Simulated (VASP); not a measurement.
A run of VASP 6.6.1:

The input INCAR:

```
SYSTEM = Nb
PREC     = Accurate       ! precision mode
ENCUT    = 400            ! plane-wave cutoff, eV
EDIFF    = 1E-6           ! SCF threshold, eV
ISMEAR   = 1              ! smearing method
SIGMA    = 0.1            ! smearing width, eV
LREAL    = .False.        ! projectors in reciprocal space
LASPH    = .True.         ! aspherical terms in the spheres
NELM     = 120            ! most SCF steps
ALGO     = Normal         ! electronic algorithm
ISIF     = 2              ! what is computed and relaxed
LWAVE    = .False.        ! write WAVECAR
LCHARG   = .True.         ! write CHGCAR
LDIPOL   = .True.       
IDIPOL   = 3            
DIPOL    = 0.5 0.5 0.329
LELF     = .True.         ! ELF
LVHAR    = .True.       
LVACPOTAV= .True.       
NBANDS   = 34             ! bands
GGA_COMPAT= .False.      
NELMDL   = -8
```

KPOINTS

```
regular mesh
0
Gamma
  12 12 1
  0 0 0
```

POSCAR

```
Nb
1.0
    2.8124803095     -0.0000000079      0.0000000000
   -0.9374934439      2.6516318624      0.0000000000
    0.0000000000      0.0000000000     28.4500055224
Nb
4
Direct
    0.0000000000      0.0000000000      0.2108962684
    0.5000000000      0.5000000000      0.2882502510
    0.0000000000      0.0000000000      0.3695208488
    0.5000000000      0.5000000000      0.4477754474
```

Potentials or basis: VASP PAW LDA potentials, release 64 (Nb_sv).

Command:

```sh
$ cat potpaw_LDA.64/Nb_sv/POTCAR > POTCAR
$ mpirun -np 1 vasp_std > vasp.out
```

Hardware: 1 thread of Intel Xeon 8481C, on a shared host.

**Question.** Estimate the wall time of this run.

**Answer.** Wall time 8.2 min on 1 thread of Intel Xeon 8481C, with other jobs on the host, peak memory 0.29 GiB. Counts: scf iterations 29, k points 43.
